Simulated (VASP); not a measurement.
A run of VASP 6.6.1 is set up as follows.

Contents of INCAR:

```
PREC = Accurate ; ENCUT = 500
EDIFF = 1E-6 ; ISMEAR = -1
SIGMA = 0.02 ; LREAL = F
LASPH = T ; NELM = 120
ALGO = Normal ; ISIF = 2
LWAVE = F ; LCHARG = T
GGA = PS ; LELF = T
LVHAR = T ; NBANDS = 16
GGA_COMPAT = F
```

KPOINTS

```
Automatic mesh
0
Gamma
  14 14 14
```

The input POSCAR:

```
SiRu
1.0
    2.9449984634      0.0000000000      0.0000000000
    0.0000000000      2.9449984634      0.0000000000
    0.0000000000      0.0000000000      2.9449984634
Ru Si
1 1
Direct
    0.0000000000      0.0000000000      0.0000000000
    0.5000000000      0.5000000000      0.5000000000
```

Potentials or basis: VASP PAW PBE potentials, release 64 (Ru_pv, Si).

Run with:

```bash
$ cat potpaw_PBE.64/Ru_pv/POTCAR potpaw_PBE.64/Si/POTCAR > POTCAR
$ mpirun -np 1 vasp_std > vasp.out
```

(1) Predict the band gap on the k mesh.

(2) Estimate the pressure.

Answers

(1) zero (bands 9 and 10 overlap by 0.90 eV).

(2) -9.1 GPa.

Caveat: the cell stands under tension; the PAW data sets were made with another functional, which shifts forces and pressure a little.

The PBEsol single point behind this (2 atoms in its input) took 14 s of wall time on one MPI rank of Intel Xeon 6975P-C (Granite Rapids). The host was shared with other jobs.
